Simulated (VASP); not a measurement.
A run of VASP 6.6.1 is set up as follows.

Contents of INCAR:

```
ALGO     = Normal         # electronic algorithm
EDIFF    = 1E-6           # SCF threshold, eV
ENCUT    = 520            # plane-wave cutoff, eV
GGA      = PE             # functional
GGA_COMPAT= False        
ISIF     = 2              # what is computed and relaxed
ISMEAR   = -1             # smearing method
ISPIN    = 2              # spin polarisation
LASPH    = True           # aspherical terms in the spheres
LCHARG   = False          # write CHGCAR
LORBIT   = 11             # projections on sites
LREAL    = False          # projectors in reciprocal space
LWAVE    = False          # write WAVECAR
MAGMOM   = 0.043 0.043 0.043 0.043 0.043 0.043 0.043 0.043 0.043 0.043 0.043 0.043 0.043 0.043 0.043 0.043 0.043 0.043 0.043 0.043 0.043 0.043 0.043 # initial moments
NBANDS   = 83             # bands
NELECT   = 127.0        
NELM     = 200            # most SCF steps
NUPDOWN  = 1.0            # fixed moment
PREC     = Accurate       # precision mode
SIGMA    = 0.01           # smearing width, eV
```

File KPOINTS:

```
k-points
0
Gamma
  1 1 1
```

File POSCAR:

```
Si7O16
1.0
    0.0000000000      5.0813926900      7.0944098900
    5.0813926900      0.0000000000      7.0944098900
    5.0813926900      5.0813926900      0.0000000000
Si O
7 16
Direct
    0.2596946111      0.2487751638      0.4482870820
    0.7410565876      0.7501849905      0.9569652986
    0.0613087922      0.6965023694      0.1349496080
    0.5884887761      0.1595703412      0.6137363564
    0.4130002264      0.8382629706      0.3617887420
    0.9394975117      0.3024349586      0.8936168663
    0.0006836425     -0.0010625323      0.3106729278
    0.1281650536      0.2400310389      0.6849386076
    0.5202823750      0.8101845907      0.1147793486
    0.4225407341      0.3252180058      0.7546202068
    0.9457466349      0.8649457551      0.2832540310
    0.4798683934      0.1896696054      0.4459207135
    0.8713867743      0.7605313387      1.0532910841
    0.2058950554      0.8421137453      0.4150660064
    0.7601756936      0.2953476151      0.9070957647
    0.0558246239      0.1326279776      0.0940669602
    0.5800883819      0.6708518848      0.5010020465
    0.3052704070      0.0854527176      0.3460150184
    0.8759008304      0.5214885443      0.9109872442
    0.2396927698      0.7047680246      0.9613665406
    0.7955171174      0.1557694737      0.4634743423
    0.1259473862      0.4763776931      0.3062691603
    0.6964678776      0.9117505898      0.7357874989
```

Potentials or basis: VASP PAW PBE potentials, release 64 (Si, O).

Run with:

```console
$ cat potpaw_PBE.64/Si/POTCAR potpaw_PBE.64/O/POTCAR > POTCAR
$ mpirun -np 1 vasp_gam > vasp.out
```

Problem. Estimate the largest force.

Solution. 0.169 eV/Å.

Forces on the atoms (eV/Å):
```
Si   0.012 -0.017 -0.007
Si  -0.016  0.009  0.006
Si   0.073 -0.018 -0.152
Si  -0.140  0.007  0.012
Si   0.003 -0.120 -0.015
Si  -0.021  0.062  0.129
Si   0.008  0.009  0.006
O    0.015 -0.005 -0.003
O    0.019  0.007 -0.010
O    0.153 -0.015 -0.002
O   -0.013 -0.004 -0.003
O    0.006  0.017  0.008
O   -0.005  0.014  0.001
O   -0.002  0.019  0.021
O   -0.002 -0.067 -0.106
O   -0.001 -0.013  0.001
O   -0.014  0.136  0.005
O   -0.022  0.010 -0.026
O   -0.008 -0.001 -0.020
O   -0.080  0.000  0.130
O    0.021 -0.003 -0.016
O    0.001 -0.008  0.019
O    0.013 -0.020  0.023
```

Caveat: the k points lie up to 0.98 Å⁻¹ apart, too coarse for converged energies, forces and pressures; the cell carries a net charge on a neutralising background, which shifts energy and pressure; the total moment is fixed, so each spin has its own Fermi level and the state may be an excited one.

The PBE single point behind this (23 atoms in its input) took 8.5 min of wall time on one MPI rank of Intel Xeon 8259CL. The host was shared with other jobs.
